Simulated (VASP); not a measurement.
A run of VASP 6.6.1 is set up as follows.

The input INCAR:

```
PREC = Accurate
ENCUT = 500
EDIFF = 1E-6
ISMEAR = -1
SIGMA = 0.05
LREAL = False
LASPH = True
NELM = 120
ALGO = Normal
ISIF = 2
LWAVE = False
LCHARG = False
GGA = PE
NBANDS = 18
GGA_COMPAT = False
```

Contents of KPOINTS:

```
regular mesh
0
Gamma
  8 8 6
```

Contents of POSCAR:

```
PtSe2
1.0
    4.7648133425      0.0000000000      0.0000000000
   -2.3824066713      4.1264493989      0.0000000000
    0.0000000000      0.0000000000      2.8435221784
Pt Se
1 2
Direct
    0.0000000000      0.0000000000      0.0000000000
    0.3333333333      0.6666666667      0.5000000000
    0.6666666667      0.3333333333      0.5000000000
```

Potentials or basis: VASP PAW PBE potentials, release 64 (Pt, Se).

Run with:

```bash
$ cat potpaw_PBE.64/Pt/POTCAR potpaw_PBE.64/Se/POTCAR > POTCAR
$ mpirun -np 1 vasp_std > vasp.out
```

Question: Estimate the band gap on the k mesh.

Answer: Zero (bands 11 and 12 overlap by 2.55 eV).

Question: Estimate the pressure.

Answer: 0.0 GPa.

Caveat: the k points lie up to 0.37 Å⁻¹ apart, too coarse for converged energies and pressures of a metal; spin-orbit coupling is left out, which moves the levels of the heavy elements.

Time and hardware: the PBE single point behind this (3 atoms in its input) took 29 s of wall time on one MPI rank of Intel Xeon 8481C. The host was shared with other jobs, which can slow a run.
